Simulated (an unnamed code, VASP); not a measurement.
## Al12Ga: VASP beside the unnamed code

```xyz
13
Lattice="5.6344 0.0000 0.0000 0.0000 5.6344 0.0000 0.0000 0.0000 21.1039" Properties=species:S:1:pos:R:3 pbc="T T T"
Al    1.4086    1.4086    4.0000
Al    1.4086    4.2258    4.0000
Al    4.2258    1.4086    4.0000
Al    4.2258    4.2258    4.0000
Al    0.0000    0.0000    6.0516
Al    0.0000    2.8172    6.0516
Al    2.8172    0.0000    6.0516
Al    2.8172    2.8172    6.0516
Al    1.4086    1.4086    8.1039
Al    1.4086    4.2258    8.1039
Al    4.2258    1.4086    8.1039
Al    4.2258    4.2258    8.1039
Ga    2.8172    2.8172   10.2839
```

Alike in both runs: task single point; functional LDA; k mesh 5 × 5 × 1; occupations gaussian, width 0.1 eV; collinear spin.

```csv
,VASP,unnamed code
version,VASP 6.6.1,unnamed code
potentials or method,"VASP PAW LDA potentials, release 64 (Al, Ga_d)","scalar-relativistic, plane waves, PAW"
plane-wave cutoff (eV),520,420
valence electrons in the cell,49,49
```

```tsv
	VASP	unnamed code	unnamed code less VASP
gap on the k mesh at the Fermi level (eV)	none	none	-
rms of the force components (eV/Å)	0.120	0.120	-0.0001
net moment per atom (μB)	0.00	0.00	0.000
```

The unnamed code warns that its potentials were made for another functional, while VASP's fit it. LDA's correlation is that of Perdew and Zunger in VASP and of Perdew and Wang (1992) in the unnamed code. Atom by atom the forces differ by 0.001 eV/Å (rms over components). A gap of «none» marks a metal or a gap that the smearing closes. The unnamed code's warnings: seeded moment not kept, stability check not made.

Cost of the runs:

- unnamed code: 41 s of wall time on 1 thread of an Intel Xeon Platinum 8488C (Sapphire Rapids), started by `dft run input.yaml --threads 1 --pin off --max-ram 3072MiB --backend cpu --events-out ev --progress --plain --runs-dir out`.

Each time is that of a single run on a shared host, so it is rough. A time includes anything else that the run computed. The unnamed code was a development build. These times show the scale of the cost.
